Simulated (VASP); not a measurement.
# Yb (Fm-3m) in VASP: further runs, part 2 of 2

VASP 6.6.1. The steps go on from the part before.

### Step 4. Single point, PBE, collinear spin, ferromagnetic start (31.35 Å³/atom)

This run uses another cell than the first one, of 31.35 Å³/atom.

INCAR

```
PREC = Accurate
ENCUT = 520
EDIFF = 1E-6
ISMEAR = -1
SIGMA = 0.05
LREAL = False
LASPH = True
NELM = 150
ALGO = Normal
ISIF = 2
LWAVE = False
LCHARG = False
ISPIN = 2
MAGMOM = 1
LORBIT = 11
LMAXMIX = 6
GGA = PE
NBANDS = 22
```

KPOINTS

```
regular mesh
0
Gamma
  17 17 17
```

POSCAR

```
Yb
1.0
    0.0000000000      2.5026385335      2.5026385335
    2.5026385335      0.0000000000      2.5026385335
    2.5026385335      2.5026385335      0.0000000000
Yb
1
Direct
    0.0000000000      0.0000000000      0.0000000000
```

Potentials or basis: VASP PAW PBE potentials, release 64 (Yb).

The run is started by

```sh
$ cat potpaw_PBE.64/Yb/POTCAR > POTCAR
$ mpirun -np 1 vasp_std > vasp.out
```

OUTCAR:

```text
PREC = Accurate
   ENCUT = 520
   EDIFF = 1E-6
   ISMEAR = -1
   LREAL = False
   LASPH = True
   NELM = 150
   ISIF = 2
   ISPIN = 2
   LORBIT = 11
   GGA = PE

 ion  position               nearest neighbor table
   1  0.000  0.000  0.000-

  LATTYP: Found a face centered cubic cell.
 ALAT       =     5.0052770670

  Lattice vectors:

 A1 = (   0.0000000000,   2.5026385335,   2.5026385335)
 A2 = (   2.5026385335,   0.0000000000,   2.5026385335)
 A3 = (   2.5026385335,   2.5026385335,   0.0000000000)

Analysis of symmetry for initial positions (statically):
=====================================================================
 Subroutine PRICEL returns:
 Original cell was already a primitive cell.

 Routine SETGRP: Setting up the symmetry group for a
 face centered cubic supercell.

 Subroutine GETGRP returns: Found 48 space group operations
 (whereof 48 operations were pure point group operations)
 out of a pool of 48 trial point group operations.

The static configuration has the point symmetry O_h .

Analysis of symmetry for dynamics (positions and initial velocities):
=====================================================================
 Subroutine PRICEL returns:
 Original cell was already a primitive cell.

 Routine SETGRP: Setting up the symmetry group for a
 face centered cubic supercell.

 Subroutine GETGRP returns: Found 48 space group operations
 (whereof 48 operations were pure point group operations)
 out of a pool of 48 trial point group operations.

The dynamic configuration has the point symmetry O_h .

Analysis of structural, dynamic, and magnetic symmetry:
=====================================================================
 Subroutine PRICEL returns:
 Original cell was already a primitive cell.

 Routine SETGRP: Setting up the symmetry group for a
 face centered cubic supercell.

 Subroutine GETGRP returns: Found 48 space group operations
 (whereof 48 operations were pure point group operations)
 out of a pool of 48 trial point group operations.

The overall configuration has the point symmetry O_h .

 Subroutine INISYM returns: Found 48 space group operations
 (whereof 48 operations are pure point group operations),
 and found     1 'primitive' translations

----------------------------------------------------------------------------------------

                                     Primitive cell

  volume of cell :      31.3490

  direct lattice vectors                    reciprocal lattice vectors
     0.000000000  2.502638533  2.502638533    -0.199789140  0.199789140  0.199789140
     2.502638533  0.000000000  2.502638533     0.199789140 -0.199789140  0.199789140
     2.502638533  2.502638533  0.000000000     0.199789140  0.199789140 -0.199789140

  length of vectors
     3.539265356  3.539265356  3.539265356     0.346044941  0.346044941  0.346044941

  position of ions in fractional coordinates (direct lattice)
     0.000000000  0.000000000  0.000000000

  ion indices of the primitive-cell ions
   primitive index   ion index
                 1           1

[... 33 lines left out ...]
  0.294118  0.000000  0.000000      8.000000
[... 16 lines left out ...]
 -0.176471  0.058824  0.000000     24.000000
 -0.117647  0.058824  0.000000     24.000000
 [... further k-points ...]
   k-points           NKPTS =    165   k-points in BZ     NKDIM =    165   number of bands    NBANDS=     22
   number of dos      NEDOS =    301   number of ions     NIONS =      1
   total plane-waves  NPLWV =  21952
   dimension x,y,z NGX =    28 NGY =   28 NGZ =   28
   dimension x,y,z NGXF=    56 NGYF=   56 NGZF=   56
   ions per type =               1
   NGX,Y,Z   is equivalent  to a cutoff of  13.15, 13.15, 13.15 a.u.
   NGXF,Y,Z  is equivalent  to a cutoff of  26.30, 26.30, 26.30 a.u.
 SYSTEM =  unknown system
   PREC   = accura    normal or accurate (medium, high low for compatibility)
   ISTART =      0    job   : 0-new  1-cont  2-samecut
   ICHARG =      2    charge: 1-file 2-atom 10-const
   ISPIN  =      2    spin polarized calculation?
   LNONCOLLINEAR =      F non collinear calculations
   LSORBIT =      F    spin-orbit coupling
   LASPH  =      T    aspherical Exc in radial PAW
   ENCUT  =  520.0 eV  38.22 Ry    6.18 a.u.   6.58  6.58  6.58*2*pi/ulx,y,z
   NELM   =    150;   NELMIN=  2; NELMDL= -5     # of ELM steps
   EDIFF  = 0.1E-05   stopping-criterion for ELM
   LREAL  =      F    real-space projection
   EDIFFG = 0.1E-04   stopping-criterion for IOM
   NSW    =      0    number of steps for IOM
   IBRION =     -1    ionic relax: 0-MD 1-quasi-New 2-CG
   NFREE  =      0    steps in history (QN), initial steepest desc. (CG)
   ISIF   =      2    stress and relaxation
   ISYM   =      2    0-nonsym 1-usesym 2-fastsym
   POTIM  = 0.5000    time-step for ionic-motion
   TEBEG  =    0.0;   TEEND  =   0.0 temperature during run
   PSTRESS=    0.0 pullay stress
   NELECT =      24.0000    total number of electrons
   NUPDOWN=      -1.0000    fix difference up-down
   EMIN   =  10.00;   EMAX   =-10.00  energy-range for DOS
   EFERMI =   0.00;   METHOD = LEGACY
   ISMEAR =    -1;   SIGMA  =   0.05  broadening in eV -4-tet -1-fermi 0-gaus
   EFERMI_NEDOS =   21; number of points for ismear=-14 and -15
   IALGO  =     38    algorithm
   IMIX   =      4    mixing-type and parameters
     AMIX     =   0.40;   BMIX     =  1.00
     AMIX_MAG =   1.60;   BMIX_MAG =  1.00
  volume/ion in A,a.u.               =      31.35       211.55
  Fermi-wavevector in a.u.,A,eV,Ry     =   1.497627  2.830105 30.516343  2.242888
  Thomas-Fermi vector in A             =   2.609491
   LORBIT       =     11    0 simple, 1 ext, 2 COOP (PROOUT), +10 PAW based schemes
   GGA     = PE    functional components
   LHFCALC =     F    Hartree Fock is set to
   AEXX    =    0.0000 exact exchange contribution
   IVDW    =     0    specifies the selected vdW correction
   LEPSILON=     F    determine dielectric tensor
   LRPA    =     F    only Hartree local field effects (RPA)
 spin polarized calculation
  energy-cutoff  :      520.00
  volume of cell :       31.35
 maximum number of plane-waves:       877
   NGX = 13   NGY = 13   NGZ = 13

 number of electron      24.0000009 magnetization       0.0147814

 number of electron      24.0000009 magnetization      -0.0003469

 Free energy of the ion-electron system (eV)
  ---------------------------------------------------
  ext. energy  EPLUGINS =         0.00000000
  ---------------------------------------------------
  free energy    TOTEN  =        -3.53934546 eV

  energy without entropy =       -3.52677275  energy(sigma->0) =       -3.53305911

 E-fermi :   2.0314     XC(G=0): -10.0604

 val. band max:        2.0098371321   @ k =  -0.3529   0.3529   0.1176
 cond. band min:       2.0332493106   @ k =  -0.4118   0.2941   0.0000
 fundamental gap:      0.0234121785
 Fermi energy:         2.0314086655

 spin component 1

 k-point     1 :       0.0000    0.0000    0.0000
  band No.  band energies     occupation
      1     -49.6002      1.00000
      2     -21.6847      1.00000
      3     -21.6847      1.00000
      4     -21.6847      1.00000
      5      -3.4230      1.00000
      6       1.4790      0.99998
[... 589 lines left out ...]
     21      16.8888      0.00000
     22      19.4952      0.00000

 [... further k-points ...]

 spin component 2

 k-point     1 :       0.0000    0.0000    0.0000
  band No.  band energies     occupation
      1     -49.6003      1.00000
      2     -21.6848      1.00000
      3     -21.6848      1.00000
      4     -21.6848      1.00000
      5      -3.4231      1.00000
      6       1.4786      0.99998
[... 589 lines left out ...]
     21      16.8888      0.00000
     22      19.4951      0.00000

 [... further k-points ...]
[... 5 lines left out ...]
  --------------------------------------------------------------------------------------
  -------------------------------------------------------------------------------------
  Total        0.4493672      0.4493672      0.4493672     -0.0000000     -0.0000000     -0.0000000
  in kB       22.9661186     22.9661186     22.9661186     -0.0000000     -0.0000000     -0.0000000
  external PRESSURE =      22.9661186 kB  Pullay stress =       0.0000000 kB

 VOLUME and BASIS-vectors are now :
 -----------------------------------------------------------------------------
  energy-cutoff  :      520.00
  volume of cell :       31.35
      direct lattice vectors                 reciprocal lattice vectors
     0.000000000  2.502638533  2.502638533    -0.199789140  0.199789140  0.199789140
     2.502638533  0.000000000  2.502638533     0.199789140 -0.199789140  0.199789140
     2.502638533  2.502638533  0.000000000     0.199789140  0.199789140 -0.199789140

 POSITION                                       TOTAL-FORCE (eV/Angst)
 -----------------------------------------------------------------------------------
      0.00000      0.00000      0.00000         0.000000     -0.000000      0.000000
 -----------------------------------------------------------------------------------
    total drift:                               -0.000000     -0.000000     -0.000000

  FREE ENERGIE OF THE ION-ELECTRON SYSTEM (eV)
  ---------------------------------------------------
  free  energy   TOTEN  =        -3.5393454634 eV

  energy  without entropy=       -3.5267727484  energy(sigma->0) =       -3.53305911

 total charge

# of ion       s       p       d       f       tot
--------------------------------------------------
    1        2.239   5.998   0.345  13.579  22.161

 magnetization (x)

# of ion       s       p       d       f       tot
--------------------------------------------------
    1       -0.000   0.000  -0.000  -0.000  -0.000
```

OSZICAR:

```text
N       E                     dE             d eps       ncg     rms          rms(c)
DAV:   1     0.124975646388E+03    0.12498E+03   -0.78336E+03 20272   0.727E+03
[... 19 lines left out ...]
DAV:  21    -0.353934676124E+01    0.53114E-05   -0.12499E-04 26306   0.429E-01    0.249E-01
DAV:  22    -0.353935486120E+01   -0.81000E-05   -0.62473E-05 24160   0.327E-01    0.148E-01
DAV:  23    -0.353935158720E+01    0.32740E-05   -0.15994E-05 23960   0.120E-01    0.822E-02
DAV:  24    -0.353934891380E+01    0.26734E-05   -0.24869E-06 15582   0.499E-02    0.411E-02
DAV:  25    -0.353934683387E+01    0.20799E-05   -0.25561E-06 10800   0.495E-02    0.263E-02
DAV:  26    -0.353934565920E+01    0.11747E-05   -0.20137E-06  8852   0.407E-02    0.104E-02
DAV:  27    -0.353934546336E+01    0.19584E-06   -0.71576E-07 11204   0.166E-02
   1 F= -.35393455E+01 E0= -.35330591E+01  d E =-.125727E-01  mag=     0.0000
```

Run time: 9.4 min. Hardware: 1 thread of Intel Xeon Platinum 8259CL at 2.50GHz (Skylake/Cascade Lake), shared host; peak memory 0.32 GiB.

Results:

- Free energy: -3.5393 eV
- Pressure: 2.3 GPa
- Band gap on the k mesh: zero (filled and empty bands overlap)
- Net moment: 0.00 μB per cell
- Valence electrons inside the program's atomic spheres: Yb 22.16

Levels at points of the mesh, in eV from the Fermi level:
Spin up:
| k point | band 8 | band 9 | band 10 | band 11 | band 12 | band 13 | band 14 | band 15 | band 16 | band 17 |
| --- | --- | --- | --- | --- | --- | --- | --- | --- | --- | --- |
| (0.00, 0.00, 0.00) | -0.43 | -0.43 | -0.31 | -0.31 | -0.31 | 2.99 | 2.99 | 2.99 | 5.44 | 5.44 |
Spin down:
```tsv
k point	band 9	band 10	band 11	band 12	band 13	band 14	band 15	band 16
(0.00, 0.00, 0.00)	-0.43	-0.31	-0.31	-0.31	2.99	2.99	2.99	5.44
```

Caveat: spin-orbit coupling is left out, which moves the levels of the heavy elements.

The gap in the log of VASP goes by the Fermi energy; the results here count the filled bands.